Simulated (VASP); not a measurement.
A run of VASP 6.6.1:

The input INCAR:

```
ALGO = Normal ; EDIFF = 1E-6
ENCUT = 600 ; GGA = PE
GGA_COMPAT = False ; ISIF = 2
ISMEAR = 0 ; LASPH = True
LCHARG = True ; LELF = True
LMAXMIX = 6 ; LREAL = False
LVHAR = True ; LWAVE = False
NBANDS = 26 ; NELM = 200
PREC = Accurate ; SIGMA = 0.2
```

File KPOINTS:

```
k-points
0
Gamma
  5 5 4
```

Contents of POSCAR:

```
Nd2BeCl
1.0
    5.4437414861      0.0000000000      0.0000000000
   -2.7218707430      4.7144184186      0.0000000000
    0.0000000000      0.0000000000      3.9713824483
Nd Be Cl
2 1 1
Direct
    0.3333333333      0.6666666667      0.5000000000
    0.6666666667      0.3333333333      0.5000000000
    0.0000000000      0.0000000000      0.0000000000
    0.0000000000      0.0000000000      0.5000000000
```

Potentials or basis: VASP PAW PBE potentials, release 64 (Nd, Be, Cl).

Command:

```console
$ cat potpaw_PBE.64/Nd/POTCAR potpaw_PBE.64/Be/POTCAR potpaw_PBE.64/Cl/POTCAR > POTCAR
$ mpirun -np 1 vasp_std > vasp.out
```

Hardware: 1 thread of Intel Xeon 8481C, on a shared host.

**Question.** Estimate the wall time of this run.

**Answer.** Wall time 8.2 min on 1 thread of Intel Xeon 8481C (shared host), peak memory 0.29 GiB. Counts: scf iterations 139, k points 15.
